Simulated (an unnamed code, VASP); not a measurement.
**La in VASP and in the unnamed code**

POSCAR

```
La
1.0
    6.1349819208      0.0000000000      0.0000000000
   -3.0674909604      5.3130501952      0.0000000000
    0.0000000000      0.0000000000      3.7218909849
La
3
Direct
    1.0000000000      1.0000000000      0.0000000000
    0.3333333333      0.6666666667      0.5000000000
    0.6666666667      0.3333333333      0.5000000000
```

The input INCAR.step1:

```
SYSTEM = La
ALGO = Normal
EDIFF = 1E-5
ENCUT = 550
GGA = PE
GGA_COMPAT = .False.
ISMEAR = -1
LASPH = .True.
LCHARG = .False.
LMAXMIX = 6
LREAL = .False.
LWAVE = .True.
NBANDS = 24
NELM = 200
PREC = Accurate
SIGMA = 0.1
```

INCAR.step2

```
SYSTEM = La
ALGO = Normal
EDIFF = 1E-6
ENCUT = 550
GGA_COMPAT = .False.
ISIF = 2
ISMEAR = -1
ISTART = 1
LASPH = .True.
LCHARG = .True.
LELF = .True.
LMAXMIX = 6
LMIXTAU = .True.
LREAL = .False.
LVHAR = .True.
LWAVE = .False.
METAGGA = R2SCAN
NBANDS = 24
NELM = 200
PREC = Accurate
SIGMA = 0.1
```

Contents of KPOINTS:

```
k-points
0
Gamma
  7 7 10
  0 0 0
```

Input for the unnamed code:

```yaml
crystal:
  lattice:
    - [6.1349819208, 0.0, 0.0]
    - [-3.0674909604, 5.3130501952, 0.0]
    - [0.0, 0.0, 3.7218909849]
  atoms:
    - { symbol: La, position: [1.0, 1.0, 0.0] }
    - { symbol: La, position: [0.3333333333, 0.6666666667, 0.5] }
    - { symbol: La, position: [0.6666666667, 0.3333333333, 0.5] }
hamiltonian:
  xc: r2scan
  pseudopotentials:
    kind: paw
    paw:
      La: "pseudopotentials/La.paw"
basis:
  ecutwfc: 500
  fft_grid_basis: typed
kpoints:
  mp_grid: { grid: [7, 7, 10], shift: [0, 0, 0] }
magnetization:
  spin_polarized: false
scf:
  occupations: { method: fermi_dirac, width: 0.1 }
  lower_state_search: "off"
output:
  stress: true
```

Alike in both runs: task single point; functional r2SCAN; k mesh 7 × 7 × 10; occupations fermi-dirac, width 0.1 eV; no spin polarisation.

```csv
,VASP,unnamed code
version,VASP 6.6.1,unnamed code
potentials or method,"VASP PAW PBE potentials, release 64 (La)","plane waves (500 eV) with PAW, scalar-relativistic"
plane-wave cutoff (eV),550,500
valence electrons in the cell,33,33
```

The unnamed code gave:

| Item | Value |
| --- | --- |
| pressure (GPa) | -1.8 |
| traceless stress, the component that is largest in VASP (GPa) | 0.24 |

Task: Estimate VASP's values.

Result: Pressure (GPa): -1.7; traceless stress, the component that is largest in VASP (GPa): 0.24.

VASP's potentials were made for PBE, not for r2SCAN.

Neither program's run includes spin-orbit coupling.

Run times:

- unnamed code: 31 s of wall time on 1 thread of an Intel Xeon Platinum 8259CL (Skylake/Cascade Lake), started by `dft run input.yaml --threads 1 --pin off --max-ram 3584MiB --backend cpu --events-out ev --progress --plain --runs-dir out`.

Each run was timed once on a host shared with other jobs, which can slow it. A time includes anything else that the run computed. The unnamed code was a development build.
